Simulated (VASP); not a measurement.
Input of a VASP 6.6.1 run:

The input POSCAR:

```
SnS
1.0
    9.0000000000      0.0000000000      0.0000000000
    0.0000000000      9.0000000000      0.0000000000
    0.0000000000      0.0000000000     12.0000000000
S Sn
1 1
Direct
    0.5014444400      0.5023333300      0.4107905800
    0.5014444400      0.5023333300      0.5948760800
```

The input INCAR.step1:

```
ALGO     = Normal         # electronic algorithm
EDIFF    = 1E-5           # SCF threshold, eV
EFERMI   = MIDGAP       
ENCUT    = 400            # plane-wave cutoff, eV
GGA      = PE             # functional
GGA_COMPAT= F            
ISIF     = 0              # what is computed and relaxed
ISMEAR   = 0              # smearing method
LASPH    = T              # aspherical terms in the spheres
LCHARG   = T              # write CHGCAR
LREAL    = F              # projectors in reciprocal space
LWAVE    = T              # write WAVECAR
NELM     = 100            # most SCF steps
NELMDL   = -8           
PREC     = Accurate       # precision mode
SIGMA    = 0.03           # smearing width, eV
```

INCAR.step2

```
ALGO     = All            # electronic algorithm
EDIFF    = 1E-6           # SCF threshold, eV
EFERMI   = MIDGAP       
ENCUT    = 400            # plane-wave cutoff, eV
GGA      = AM             # functional
GGA_COMPAT= F            
ISEARCH  = 1            
ISIF     = 0              # what is computed and relaxed
ISMEAR   = 0              # smearing method
ISTART   = 1            
LASPH    = T              # aspherical terms in the spheres
LCHARG   = F              # write CHGCAR
LREAL    = F              # projectors in reciprocal space
LWAVE    = F              # write WAVECAR
NELM     = 100            # most SCF steps
NELMDL   = -8           
PREC     = Accurate       # precision mode
SIGMA    = 0.03           # smearing width, eV
```

File KPOINTS:

```
k-points
0
Gamma
  1 1 1
```

Potentials or basis: VASP PAW PBE potentials, release 64 (S, Sn_d).

The run is started by

```bash
$ cat potpaw_PBE.64/S/POTCAR potpaw_PBE.64/Sn_d/POTCAR > POTCAR
$ cp INCAR.step1 INCAR
$ mpirun -np 1 vasp_gam > vasp.out
$ cp INCAR.step2 INCAR
$ mpirun -np 1 vasp_gam > vasp.out
```

Task: Predict the gap between the frontier levels.

Result: 4.15 eV.

Task: Predict the largest force.

Result: 0.106 eV/Å.

Forces on the atoms (eV/Å):
```
S    0.000  0.000 -0.106
Sn   0.000  0.000  0.106
```

Caveat: the PAW data sets were made with another functional, which shifts forces and pressure a little; spin-orbit coupling is left out, which moves the levels of the heavy elements.

Timing: the AM05 single point behind this (2 atoms in its input) took 4.4 min on one MPI rank of Intel Xeon Platinum 8375C (Ice Lake). The host was shared, so the time is rough.
